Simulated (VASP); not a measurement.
# Mo (I4/mmm) in VASP: notebook

The runs below take Mo through single point, with PBEsol.

All numbers are computed with VASP 6.6.1; they aren't measurements. Logs are shortened: lines on timing, memory, paths and dates and some standing lists are left out, and cuts for length are marked.

**1. The cell of the first run**

The structure is tetragonal, space group I4/mmm (No. 139). The conventional cell has a = 3.142 Å, b = 3.142 Å, c = 2.828 Å, α = 90.00°, β = 90.00°, γ = 90.00°. Mo (site symmetry 4/mmm) has 14 Mo at 2.63 to 3.14 Å within 3.5 Å.

**2. Single point, PBEsol (strain -0.1000 x Voigt [1, 0, 0, 0, 0, 0])**

INCAR reads:

```
SYSTEM = Mo
PREC = Accurate ; ENCUT = 520
EDIFF = 1E-6 ; ISMEAR = 0
SIGMA = 0.15 ; LREAL = .FALSE.
LASPH = .TRUE. ; NELM = 60
ALGO = Fast ; ISIF = 2
LWAVE = .FALSE. ; LCHARG = .FALSE.
GGA = PS ; NBANDS = 13
```

KPOINTS reads:

```
regular mesh
0
G
  22 22 22
  0 0 0
```

POSCAR reads:

```
Mo
1.0
   -1.4139000000      1.5710000000      1.5710000000
    1.4139000000     -1.5710000000      1.5710000000
    1.4139000000      1.5710000000     -1.5710000000
Mo
1
Direct
    0.0000000000      0.0000000000      0.0000000000
```

Potentials or basis: VASP PAW PBE potentials, release 64 (Mo_sv).

Launch:

```sh
$ cat potpaw_PBE.64/Mo_sv/POTCAR > POTCAR
$ mpirun -np 1 vasp_std > vasp.out
```

OUTCAR:

```text
SYSTEM = Mo
   PREC = Accurate
   ENCUT = 520
   EDIFF = 1E-6
   ISMEAR = 0
   LREAL = .FALSE.
   LASPH = .TRUE.
   NELM = 60
   ISIF = 2
   GGA = PS

 ion  position               nearest neighbor table
   1  0.000  0.000  0.000-

  LATTYP: Found a body centered tetragonal cell.
 ALAT       =     3.1420000000
 C/A-ratio  =     0.9000000000

  Lattice vectors:

 A1 = (  -1.4139000000,   1.5710000000,  -1.5710000000)
 A2 = (  -1.4139000000,  -1.5710000000,   1.5710000000)
 A3 = (   1.4139000000,   1.5710000000,   1.5710000000)

Analysis of symmetry for initial positions (statically):
=====================================================================
 Subroutine PRICEL returns:
 Original cell was already a primitive cell.

 Routine SETGRP: Setting up the symmetry group for a
 body centered tetragonal supercell.

 Subroutine GETGRP returns: Found 16 space group operations
 (whereof 16 operations were pure point group operations)
 out of a pool of 16 trial point group operations.

The static configuration has the point symmetry D_4h.

Analysis of symmetry for dynamics (positions and initial velocities):
=====================================================================
 Subroutine PRICEL returns:
 Original cell was already a primitive cell.

 Routine SETGRP: Setting up the symmetry group for a
 body centered tetragonal supercell.

 Subroutine GETGRP returns: Found 16 space group operations
 (whereof 16 operations were pure point group operations)
 out of a pool of 16 trial point group operations.

The dynamic configuration has the point symmetry D_4h.

 Subroutine INISYM returns: Found 16 space group operations
 (whereof 16 operations are pure point group operations),
 and found     1 'primitive' translations

----------------------------------------------------------------------------------------

                                     Primitive cell

  volume of cell :      13.9583

  direct lattice vectors                    reciprocal lattice vectors
    -1.413900000  1.571000000  1.571000000     0.000000000  0.318268619  0.318268619
     1.413900000 -1.571000000  1.571000000     0.353631799  0.000000000  0.318268619
     1.413900000  1.571000000 -1.571000000     0.353631799  0.318268619  0.000000000

  length of vectors
     2.633475880  2.633475880  2.633475880     0.450099797  0.475762927  0.475762927

  position of ions in fractional coordinates (direct lattice)
     0.000000000  0.000000000  0.000000000

  ion indices of the primitive-cell ions
   primitive index   ion index
                 1           1

----------------------------------------------------------------------------------------

 KPOINTS: regular mesh

Automatic generation of k-mesh.
 Grid dimensions read from file:
 generate k-points for:   22   22   22

 Generating k-lattice:

  Cartesian coordinates                     Fractional coordinates (reciprocal lattice)
     0.000000000  0.014466755  0.014466755     0.045454545  0.000000000  0.000000000
     0.016074173  0.000000000  0.014466755    -0.000000000  0.045454545  0.000000000
     0.016074173  0.014466755  0.000000000    -0.000000000  0.000000000  0.045454545

  Length of vectors
     0.020459082  0.021625588  0.021625588

  Shift w.r.t. Gamma in fractional coordinates (k-lattice)
     0.000000000  0.000000000  0.000000000

 Subroutine IBZKPT returns following result:
 ===========================================

 Found    834 irreducible k-points:

 Following reciprocal coordinates:
            Coordinates               Weight
  0.000000  0.000000  0.000000      1.000000
  0.045455  0.000000  0.000000      4.000000
  0.090909  0.000000  0.000000      4.000000
  0.136364  0.000000  0.000000      4.000000
  0.181818  0.000000  0.000000      4.000000
  0.227273  0.000000  0.000000      4.000000
[... 16 lines left out ...]
  0.454545  0.045455  0.000000     16.000000
 -0.000000  0.090909  0.000000      8.000000
 [... further k-points ...]
   k-points           NKPTS =    834   k-points in BZ     NKDIM =    834   number of bands    NBANDS=     13
   number of dos      NEDOS =    301   number of ions     NIONS =      1
   total plane-waves  NPLWV =   8000
   dimension x,y,z NGX =    20 NGY =   20 NGZ =   20
   dimension x,y,z NGXF=    40 NGYF=   40 NGZF=   40
   ions per type =               1
   NGX,Y,Z   is equivalent  to a cutoff of  12.63, 12.63, 12.63 a.u.
   NGXF,Y,Z  is equivalent  to a cutoff of  25.25, 25.25, 25.25 a.u.
 SYSTEM =  Mo
   PREC   = accura    normal or accurate (medium, high low for compatibility)
   ISTART =      0    job   : 0-new  1-cont  2-samecut
   ICHARG =      2    charge: 1-file 2-atom 10-const
   ISPIN  =      1    spin polarized calculation?
   LNONCOLLINEAR =      F non collinear calculations
   LSORBIT =      F    spin-orbit coupling
   LASPH  =      T    aspherical Exc in radial PAW
   ENCUT  =  520.0 eV  38.22 Ry    6.18 a.u.   4.90  4.90  4.90*2*pi/ulx,y,z
   NELM   =     60;   NELMIN=  2; NELMDL= -5     # of ELM steps
   EDIFF  = 0.1E-05   stopping-criterion for ELM
   LREAL  =      F    real-space projection
   EDIFFG = 0.1E-04   stopping-criterion for IOM
   NSW    =      0    number of steps for IOM
   IBRION =     -1    ionic relax: 0-MD 1-quasi-New 2-CG
   NFREE  =      0    steps in history (QN), initial steepest desc. (CG)
   ISIF   =      2    stress and relaxation
   ISYM   =      2    0-nonsym 1-usesym 2-fastsym
   POTIM  = 0.5000    time-step for ionic-motion
   TEBEG  =    0.0;   TEEND  =   0.0 temperature during run
   PSTRESS=    0.0 pullay stress
   NELECT =      14.0000    total number of electrons
   NUPDOWN=      -1.0000    fix difference up-down
   EMIN   =  10.00;   EMAX   =-10.00  energy-range for DOS
   EFERMI =   0.00;   METHOD = LEGACY
   ISMEAR =     0;   SIGMA  =   0.15  broadening in eV -4-tet -1-fermi 0-gaus
   EFERMI_NEDOS =   21; number of points for ismear=-14 and -15
   IALGO  =     68    algorithm
   IMIX   =      4    mixing-type and parameters
     AMIX     =   0.40;   BMIX     =  1.00
     AMIX_MAG =   1.60;   BMIX_MAG =  1.00
  volume/ion in A,a.u.               =      13.96        94.19
  Fermi-wavevector in a.u.,A,eV,Ry     =   1.638729  3.096749 36.537534  2.685433
  Thomas-Fermi vector in A             =   2.729653
   LORBIT       =      0    0 simple, 1 ext, 2 COOP (PROOUT), +10 PAW based schemes
   GGA     = PS    functional components
   LHFCALC =     F    Hartree Fock is set to
   AEXX    =    0.0000 exact exchange contribution
   IVDW    =     0    specifies the selected vdW correction
   LEPSILON=     F    determine dielectric tensor
   LRPA    =     F    only Hartree local field effects (RPA)
 non-spin polarized calculation
 RMM-DIIS sequential band-by-band and
 Gauss-broadening in eV      SIGMA  =   0.15
  energy-cutoff  :      520.00
  volume of cell :       13.96
 maximum number of plane-waves:       388
   NGX =  9   NGY =  9   NGZ =  9

 number of electron      14.0000000 magnetization

 Free energy of the ion-electron system (eV)
  ---------------------------------------------------
  ext. energy  EPLUGINS =         0.00000000
  ---------------------------------------------------
  free energy    TOTEN  =       -11.52463944 eV

  energy without entropy =      -11.51714008  energy(sigma->0) =      -11.52088976

 E-fermi :  14.3397     XC(G=0): -14.1746

 val. band max:       14.3327095323   @ k =   0.2273  -0.2273   0.1364
 cond. band min:      14.3403399520   @ k =  -0.4545  -0.3636   0.2727
 fundamental gap:      0.0076304197
 Fermi energy:        14.3397365365

 k-point     1 :       0.0000    0.0000    0.0000
  band No.  band energies     occupation
      1     -46.8529      2.00000
      2     -19.8503      2.00000
      3     -19.8503      2.00000
      4     -19.7592      2.00000
      5       6.7634      2.00000
      6      11.8894      2.00000
      7      13.3911      2.00000
      8      13.3911      2.00000
      9      15.1259      0.00000
     10      17.0808      0.00000
     11      28.7205      0.00000
     12      28.7205      0.00000
     13      31.0180      0.00000

 k-point     2 :       0.0455    0.0000    0.0000
  band No.  band energies     occupation
      1     -46.8453      2.00000
      2     -19.8946      2.00000
      3     -19.8489      2.00000
      4     -19.7699      2.00000
      5       6.8616      2.00000
      6      11.9023      2.00000
      7      13.3437      2.00000
      8      13.4829      2.00000
      9      15.0406      0.00000
     10      17.0543      0.00000
     11      28.8065      0.00000
     12      28.9375      0.00000
     13      31.1727      0.00000

 k-point     3 :       0.0909    0.0000    0.0000
  band No.  band energies     occupation
      1     -46.8232      2.00000
      2     -20.0229      2.00000
      3     -19.8448      2.00000
      4     -19.8010      2.00000
      5       7.1439      2.00000
      6      11.9357      2.00000
      7      13.2083      2.00000
      8      13.7556      2.00000
      9      14.8260      0.00000
     10      16.9813      0.00000
     11      29.0335      0.00000
     12      29.5286      0.00000
     13      31.6291      0.00000
[... 305 lines left out ...]
 k-point    23 :       0.4545    0.0455    0.0000
  band No.  band energies     occupation
      1     -46.4661      2.00000
      2     -21.8324      2.00000
      3     -20.2835      2.00000
      4     -19.7991      2.00000
      5       8.5685      2.00000
      6      11.5004      2.00000
      7      15.0091      0.00000
      8      15.4080      0.00000
      9      16.7801      0.00000
     10      19.9412      0.00000
     11      26.9507      0.00000
     12      27.1966      0.00000
     13      34.5174      0.00000

 k-point    24 :      -0.0000    0.0909    0.0000
  band No.  band energies     occupation
      1     -46.8189      2.00000
      2     -19.9838      2.00000
      3     -19.9044      2.00000
      4     -19.8100      2.00000
      5       7.1921      2.00000
      6      11.9478      2.00000
      7      13.2495      2.00000
      8      13.4433      2.00000
      9      15.1845      0.00000
     10      16.7702      0.00000
     11      29.4530      0.00000
     12      29.4941      0.00000
     13      31.3681      0.00000

 [... further k-points ...]

------------------------ aborting loop because EDIFF is reached ----------------------------------------

  FORCE on cell =-STRESS in cart. coord.  units (eV):
  Direction    XX          YY          ZZ          XY          YZ          ZX
  --------------------------------------------------------------------------------------
  -------------------------------------------------------------------------------------
  Total        5.2243485      1.8496582      1.8496582     -0.0000000      0.0000000      0.0000000
  in kB      599.6690945    212.3102726    212.3102726     -0.0000000      0.0000000      0.0000000
  external PRESSURE =     341.4298799 kB  Pullay stress =       0.0000000 kB

 VOLUME and BASIS-vectors are now :
 -----------------------------------------------------------------------------
  energy-cutoff  :      520.00
  volume of cell :       13.96
      direct lattice vectors                 reciprocal lattice vectors
    -1.413900000  1.571000000  1.571000000     0.000000000  0.318268619  0.318268619
     1.413900000 -1.571000000  1.571000000     0.353631799  0.000000000  0.318268619
     1.413900000  1.571000000 -1.571000000     0.353631799  0.318268619  0.000000000

 POSITION                                       TOTAL-FORCE (eV/Angst)
 -----------------------------------------------------------------------------------
      0.00000      0.00000      0.00000        -0.000000      0.000000     -0.000000
 -----------------------------------------------------------------------------------
    total drift:                                0.000000     -0.000000     -0.000000

  FREE ENERGIE OF THE ION-ELECTRON SYSTEM (eV)
  ---------------------------------------------------
  free  energy   TOTEN  =       -11.5246394403 eV

  energy  without entropy=      -11.5171400825  energy(sigma->0) =      -11.52088976
```

Run time: 69 s. Hardware: 1 thread of AMD EPYC 9R45 (Zen 5), shared host; peak memory 0.21 GiB.

What came out:

| Item | Value |
| --- | --- |
| Free energy | -11.5246 eV |
| Pressure | 34.1 GPa |
| Band gap on the k mesh | zero (bands 7 and 8 overlap by 6.14 eV) |

Caveat: the cell differs from its parent crystal (strain -0.1000 x Voigt [1, 0, 0, 0, 0, 0]); the stress differs along the axes, from 21 to 60 GPa; the PAW data sets were made with another functional, which shifts forces and pressure a little.

**3. Single point, PBEsol (strain -0.0750 x Voigt [1, 0, 0, 0, 0, 0])**

INCAR reads:

```
PREC = Accurate
ENCUT = 520
EDIFF = 1E-7
ISMEAR = 0
SIGMA = 0.15
LREAL = False
LASPH = True
NELM = 80
ALGO = Fast
ISIF = 2
LWAVE = False
LCHARG = False
GGA = PS
NBANDS = 13
```

KPOINTS reads:

```
Automatic mesh
0
Gamma
  22 22 22
```

POSCAR reads:

```
Mo
1.0
   -1.4531750000      1.5710000000      1.5710000000
    1.4531750000     -1.5710000000      1.5710000000
    1.4531750000      1.5710000000     -1.5710000000
Mo
1
Direct
    0.0000000000      0.0000000000      0.0000000000
```

Potentials or basis: VASP PAW PBE potentials, release 64 (Mo_sv).

Launch:

```sh
$ cat potpaw_PBE.64/Mo_sv/POTCAR > POTCAR
$ mpirun -np 1 vasp_std > vasp.out
```

Run time: 70 s. Hardware: 1 thread of AMD EPYC 9R45 (Zen 5), shared host; peak memory 0.22 GiB.

Results (log left out):

```yaml
Free_energy: -11.6477 eV
Pressure: 22.9 GPa
Band_gap_on_the_k_mesh: zero (bands 7 and 8 overlap by 5.84 eV)
```

Stress tensor (GPa, compression positive):
```
41.77  0.00  0.00
 0.00 13.45  0.00
 0.00  0.00 13.45
```

Levels at points of the mesh, in eV from the Fermi level:
```
           k point  band 3  band 4  band 5  band 6  band 7  band 8  band 9  band 10  band 11  band 12
(0.00, 0.00, 0.00)  -34.28  -34.23   -7.54   -2.17   -1.12   -1.12    1.05     2.43    14.46    14.46
(0.50, 0.00, 0.00)  -34.73  -34.23   -5.77   -3.06    1.00    1.53    2.18     5.28    12.29    12.53
(0.00, 0.50, 0.00)  -34.88  -34.34   -5.93   -4.16    1.87    2.25    3.31     5.42    12.08    13.33
(0.50, 0.50, 0.50)  -35.61  -35.29   -6.27   -6.04    4.45    4.45    4.76     9.06     9.06    11.13
```

Caveat: the cell differs from its parent crystal (strain -0.0750 x Voigt [1, 0, 0, 0, 0, 0]); the stress differs along the axes, from 13 to 42 GPa; the PAW data sets were made with another functional, which shifts forces and pressure a little.
